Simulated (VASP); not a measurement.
# Ge in VASP: single point with LDA

Aim: the single point of Ge with LDA.

All numbers are computed with VASP 6.6.1; they aren't measurements. Logs are shortened: lines on timing, memory, paths and dates and some standing lists are left out, and cuts for length are marked.

## Step 1: The cell of the first run

The typed cell holds 4 atoms: a = 3.265 Å, b = 3.265 Å, c = 8.995 Å, α = 90.00°, β = 90.00°, γ = 119.97°.

## Step 2: Single point, LDA

INCAR reads:

```
SYSTEM = Ge
ALGO = Normal
EDIFF = 1E-6
ENCUT = 520
GGA = CA
ISIF = 2
ISMEAR = 0
LASPH = .True.
LCHARG = .False.
LREAL = .False.
LWAVE = .False.
NBANDS = 36
NELM = 60
PREC = Accurate
SIGMA = 0.1
```

KPOINTS reads:

```
k-points
0
Gamma
  6 6 2
  0 0 0
```

POSCAR reads:

```
Ge
1.0
    1.6329910501     -2.8268586735      0.0000000000
    1.6329910501      2.8268586735      0.0000000000
    0.0000000000      0.0000000000      8.9948860065
Ge
4
Direct
    0.0833017589      0.9166982411      0.7500092796
    0.5833017589      0.4166982411      0.2499907204
    0.9166982411      0.0833017589      0.2499907204
    0.4166982411      0.5833017589      0.7500092796
```

Potentials or basis: VASP PAW LDA potentials, release 64 (Ge_d).

On the command line:

```sh
$ cat potpaw_LDA.64/Ge_d/POTCAR > POTCAR
$ mpirun -np 1 vasp_std > vasp.out
```

OUTCAR:

```text
SYSTEM = Ge
   EDIFF = 1E-6
   ENCUT = 520
   GGA = CA
   ISIF = 2
   ISMEAR = 0
   LASPH = .True.
   LREAL = .False.
   NELM = 60
   PREC = Accurate

 ion  position               nearest neighbor table
   1  0.083  0.917  0.750-   4 1.88   4 1.89   4 1.89
   2  0.583  0.417  0.250-   3 1.88   3 1.89   3 1.89
   3  0.917  0.083  0.250-   2 1.88   2 1.89   2 1.89
   4  0.417  0.583  0.750-   1 1.88   1 1.89   1 1.89

  LATTYP: Found a base centered orthorhombic cell.
 ALAT       =     3.2659821002
 B/A-ratio  =     1.7310925699
 C/A-ratio  =     2.7541136879

  Lattice vectors:

 A1 = (   1.6329910501,  -2.8268586735,   0.0000000000)
 A2 = (   1.6329910501,   2.8268586735,   0.0000000000)
 A3 = (   0.0000000000,   0.0000000000,   8.9948860065)

Analysis of symmetry for initial positions (statically):
=====================================================================
 Subroutine PRICEL returns:
 Original cell was already a primitive cell.

 Routine SETGRP: Setting up the symmetry group for a
 base centered orthorhombic supercell.

 Subroutine GETGRP returns: Found  8 space group operations
 (whereof  4 operations were pure point group operations)
 out of a pool of  8 trial point group operations.

The static configuration has the point symmetry C_2h.
 The point group associated with its full space group is D_2h.

Analysis of symmetry for dynamics (positions and initial velocities):
=====================================================================
 Subroutine PRICEL returns:
 Original cell was already a primitive cell.

 Routine SETGRP: Setting up the symmetry group for a
 base centered orthorhombic supercell.

 Subroutine GETGRP returns: Found  8 space group operations
 (whereof  4 operations were pure point group operations)
 out of a pool of  8 trial point group operations.

The dynamic configuration has the point symmetry C_2h.
 The point group associated with its full space group is D_2h.

 Subroutine INISYM returns: Found  8 space group operations
 (whereof  4 operations are pure point group operations),
 and found     1 'primitive' translations

----------------------------------------------------------------------------------------

                                     Primitive cell

  volume of cell :      83.0450

  direct lattice vectors                    reciprocal lattice vectors
     1.632991050 -2.826858673  0.000000000     0.306186614 -0.176874778  0.000000000
     1.632991050  2.826858673  0.000000000     0.306186614  0.176874778  0.000000000
     0.000000000  0.000000000  8.994886006     0.000000000  0.000000000  0.111174283

  length of vectors
     3.264627043  3.264627043  8.994886006     0.353602785  0.353602785  0.111174283

  position of ions in fractional coordinates (direct lattice)
     0.083301759  0.916698241  0.750009280
     0.583301759  0.416698241  0.249990720
     0.916698241  0.083301759  0.249990720
     0.416698241  0.583301759  0.750009280

  ion indices of the primitive-cell ions
   primitive index   ion index
                 1           1
                 2           2
                 3           3
                 4           4

----------------------------------------------------------------------------------------

 KPOINTS: k-points

Automatic generation of k-mesh.
 Grid dimensions read from file:
 generate k-points for:    6    6    2

 Generating k-lattice:

  Cartesian coordinates                     Fractional coordinates (reciprocal lattice)
     0.051031102 -0.029479130  0.000000000     0.166666667  0.000000000  0.000000000
     0.051031102  0.029479130  0.000000000     0.000000000  0.166666667  0.000000000
     0.000000000  0.000000000  0.055587141     0.000000000  0.000000000  0.500000000

  Length of vectors
     0.058933797  0.058933797  0.055587141

  Shift w.r.t. Gamma in fractional coordinates (k-lattice)
     0.000000000  0.000000000  0.000000000

 Subroutine IBZKPT returns following result:
 ===========================================

 Found     26 irreducible k-points:

 Following reciprocal coordinates:
            Coordinates               Weight
  0.000000  0.000000  0.000000      1.000000
  0.166667  0.000000  0.000000      4.000000
  0.333333  0.000000  0.000000      4.000000
  0.500000  0.000000  0.000000      2.000000
  0.166667  0.166667  0.000000      2.000000
  0.333333  0.166667  0.000000      4.000000
[... 16 lines left out ...]
  0.333333  0.333333  0.500000      2.000000
  0.500000  0.333333  0.500000      4.000000
 [... further k-points ...]
   k-points           NKPTS =     26   k-points in BZ     NKDIM =     26   number of bands    NBANDS=     36
   number of dos      NEDOS =    301   number of ions     NIONS =      4
   total plane-waves  NPLWV =  40320
   dimension x,y,z NGX =    24 NGY =   24 NGZ =   70
   dimension x,y,z NGXF=    48 NGYF=   48 NGZF=  140
   ions per type =               4
   NGX,Y,Z   is equivalent  to a cutoff of  12.22, 12.22, 12.94 a.u.
   NGXF,Y,Z  is equivalent  to a cutoff of  24.44, 24.44, 25.88 a.u.
 SYSTEM =  Ge
   PREC   = accura    normal or accurate (medium, high low for compatibility)
   ISTART =      0    job   : 0-new  1-cont  2-samecut
   ICHARG =      2    charge: 1-file 2-atom 10-const
   ISPIN  =      1    spin polarized calculation?
   LNONCOLLINEAR =      F non collinear calculations
   LSORBIT =      F    spin-orbit coupling
   LASPH  =      T    aspherical Exc in radial PAW
   ENCUT  =  520.0 eV  38.22 Ry    6.18 a.u.   6.07  6.07 16.72*2*pi/ulx,y,z
   NELM   =     60;   NELMIN=  2; NELMDL= -5     # of ELM steps
   EDIFF  = 0.1E-05   stopping-criterion for ELM
   LREAL  =      F    real-space projection
   EDIFFG = 0.1E-04   stopping-criterion for IOM
   NSW    =      0    number of steps for IOM
   IBRION =     -1    ionic relax: 0-MD 1-quasi-New 2-CG
   NFREE  =      0    steps in history (QN), initial steepest desc. (CG)
   ISIF   =      2    stress and relaxation
   ISYM   =      2    0-nonsym 1-usesym 2-fastsym
   POTIM  = 0.5000    time-step for ionic-motion
   TEBEG  =    0.0;   TEEND  =   0.0 temperature during run
   PSTRESS=    0.0 pullay stress
   NELECT =      56.0000    total number of electrons
   NUPDOWN=      -1.0000    fix difference up-down
   EMIN   =  10.00;   EMAX   =-10.00  energy-range for DOS
   EFERMI =   0.00;   METHOD = LEGACY
   ISMEAR =     0;   SIGMA  =   0.10  broadening in eV -4-tet -1-fermi 0-gaus
   EFERMI_NEDOS =   21; number of points for ismear=-14 and -15
   IALGO  =     38    algorithm
   IMIX   =      4    mixing-type and parameters
     AMIX     =   0.40;   BMIX     =  1.00
     AMIX_MAG =   1.60;   BMIX_MAG =  1.00
  volume/ion in A,a.u.               =      20.76       140.10
  Fermi-wavevector in a.u.,A,eV,Ry     =   1.435598  2.712888 28.040831  2.060943
  Thomas-Fermi vector in A             =   2.554879
   LORBIT       =      0    0 simple, 1 ext, 2 COOP (PROOUT), +10 PAW based schemes
   GGA     = CA    functional components
   LHFCALC =     F    Hartree Fock is set to
   AEXX    =    0.0000 exact exchange contribution
   IVDW    =     0    specifies the selected vdW correction
   LEPSILON=     F    determine dielectric tensor
   LRPA    =     F    only Hartree local field effects (RPA)
 non-spin polarized calculation
 Gauss-broadening in eV      SIGMA  =   0.10
  energy-cutoff  :      520.00
  volume of cell :       83.05
 maximum number of plane-waves:      2274
   NGX = 13   NGY = 13   NGZ = 33

 number of electron      55.9999948 magnetization

 Free energy of the ion-electron system (eV)
  ---------------------------------------------------
  ext. energy  EPLUGINS =         0.00000000
  ---------------------------------------------------
  free energy    TOTEN  =        -5.67698208 eV

  energy without entropy =       -5.66622781  energy(sigma->0) =       -5.67160494

 E-fermi :   5.1796     XC(G=0): -10.0722

 val. band max:        5.1654464749   @ k =   0.0000   0.0000   0.0000
 cond. band min:       5.2738535087   @ k =   0.3333   0.3333   0.0000
 fundamental gap:      0.1084070337
 Fermi energy:         5.1795991477

 k-point     1 :       0.0000    0.0000    0.0000
  band No.  band energies     occupation
      1     -21.0743      2.00000
      2     -21.0739      2.00000
      3     -20.8868      2.00000
      4     -20.8868      2.00000
      5     -20.8835      2.00000
      6     -20.8835      2.00000
[... 28 lines left out ...]
     35      11.6543      0.00000
     36      11.9489      0.00000

 k-point     2 :       0.1667    0.0000    0.0000
  band No.  band energies     occupation
      1     -21.1535      2.00000
      2     -21.1533      2.00000
      3     -21.0909      2.00000
      4     -21.0909      2.00000
      5     -20.9827      2.00000
      6     -20.9825      2.00000
[... 28 lines left out ...]
     35      12.7848      0.00000
     36      13.1463      0.00000

 k-point     3 :       0.3333    0.0000    0.0000
  band No.  band energies     occupation
      1     -21.3952      2.00000
      2     -21.3952      2.00000
      3     -21.3272      2.00000
      4     -21.3272      2.00000
      5     -20.9385      2.00000
      6     -20.9384      2.00000
[... 28 lines left out ...]
     35      14.2631      0.00000
     36      14.8936      0.00000

 k-point     4 :       0.5000    0.0000    0.0000
  band No.  band energies     occupation
      1     -21.4959      2.00000
      2     -21.4959      2.00000
      3     -21.4145      2.00000
      4     -21.4145      2.00000
      5     -20.9069      2.00000
      6     -20.9069      2.00000
[... 28 lines left out ...]
     35      14.1329      0.00000
     36      14.1329      0.00000

 k-point     5 :       0.1667    0.1667    0.0000
  band No.  band energies     occupation
      1     -21.4230      2.00000
      2     -21.4230      2.00000
      3     -21.1463      2.00000
      4     -21.1463      2.00000
      5     -20.9958      2.00000
      6     -20.9956      2.00000
[... 655 lines left out ...]
 k-point    22 :      -0.1667    0.1667    0.5000
  band No.  band energies     occupation
      1     -21.1539      2.00000
      2     -21.1539      2.00000
      3     -21.0891      2.00000
      4     -21.0891      2.00000
      5     -20.9833      2.00000
      6     -20.9833      2.00000
[... 28 lines left out ...]
     35      12.7817      0.00000
     36      12.7817      0.00000

 k-point    23 :       0.3333    0.3333    0.5000
  band No.  band energies     occupation
      1     -21.7291      2.00000
      2     -21.7291      2.00000
      3     -21.0632      2.00000
      4     -21.0632      2.00000
      5     -21.0629      2.00000
      6     -21.0629      2.00000
[... 28 lines left out ...]
     35      14.2267      0.00000
     36      14.2268      0.00000

 k-point    24 :       0.5000    0.3333    0.5000
  band No.  band energies     occupation
      1     -21.6250      2.00000
      2     -21.6250      2.00000
      3     -21.2150      2.00000
      4     -21.2150      2.00000
      5     -20.9605      2.00000
      6     -20.9605      2.00000
[... 28 lines left out ...]
     35      12.4228      0.00000
     36      12.4229      0.00000

 [... further k-points ...]
[... 5 lines left out ...]
  --------------------------------------------------------------------------------------
  -------------------------------------------------------------------------------------
  Total       77.6566361     77.5348257     -0.8058065      0.0000000      0.0000000      0.0000000
  in kB     1498.2200185   1495.8699453    -15.5463268      0.0000000      0.0000000      0.0000000
  external PRESSURE =     992.8478790 kB  Pullay stress =       0.0000000 kB

 VOLUME and BASIS-vectors are now :
 -----------------------------------------------------------------------------
  energy-cutoff  :      520.00
  volume of cell :       83.05
      direct lattice vectors                 reciprocal lattice vectors
     1.632991050 -2.826858673  0.000000000     0.306186614 -0.176874778  0.000000000
     1.632991050  2.826858673  0.000000000     0.306186614  0.176874778  0.000000000
     0.000000000  0.000000000  8.994886006     0.000000000  0.000000000  0.111174283

 POSITION                                       TOTAL-FORCE (eV/Angst)
 -----------------------------------------------------------------------------------
      1.63299      2.35589      6.74625         0.000000      0.039755      0.000023
      1.63299     -0.47096      2.24864         0.000000      0.039755     -0.000023
      1.63299     -2.35589      2.24864         0.000000     -0.039755     -0.000023
      1.63299      0.47096      6.74625         0.000000     -0.039755      0.000023
 -----------------------------------------------------------------------------------
    total drift:                               -0.000000     -0.000000      0.000000

  FREE ENERGIE OF THE ION-ELECTRON SYSTEM (eV)
  ---------------------------------------------------
  free  energy   TOTEN  =        -5.6769820771 eV

  energy  without entropy=       -5.6662278124  energy(sigma->0) =       -5.67160494
```

It took 41 s on 1 thread of Intel Xeon 6975P-C (Granite Rapids), shared host; peak memory 0.19 GiB.

Results:

```
Free energy            : -5.6770 eV
Pressure               : 99.3 GPa
Largest force          : 0.040 eV/Å
Band gap on the k mesh : zero (bands 28 and 29 overlap by 0.04 eV)
```

Forces on the atoms (eV/Å):
```
Ge   0.000  0.040  0.000
Ge   0.000  0.040  0.000
Ge   0.000 -0.040  0.000
Ge   0.000 -0.040  0.000
```

Levels at points of the mesh, in eV from the Fermi level:
```
           k point  band 25  band 26  band 27  band 28  band 29  band 30  band 31  band 32
(0.00, 0.00, 0.00)    -0.06    -0.04    -0.02    -0.01     1.47     5.36     5.40     5.43
(0.50, 0.00, 0.00)    -3.45    -3.45    -1.83    -1.83     0.96     0.96     2.68     2.68
(0.50, 0.50, 0.00)    -3.48    -3.43    -2.24    -1.13     0.14     1.50     2.57     2.77
(0.00, 0.00, 0.50)    -0.04    -0.04    -0.03    -0.03     3.36     3.36     5.42     5.42
(0.50, 0.00, 0.50)    -3.45    -3.45    -1.74    -1.74     0.69     0.69     2.68     2.68
(0.50, 0.50, 0.50)    -3.46    -3.46    -1.75    -1.75     0.71     0.71     2.67     2.67
```

Caveat: the k points lie up to 0.37 Å⁻¹ apart; semilocal functionals underestimate gaps, and a narrow one can read as zero.

The gap in the log of VASP goes by the Fermi energy; the results here count the filled bands.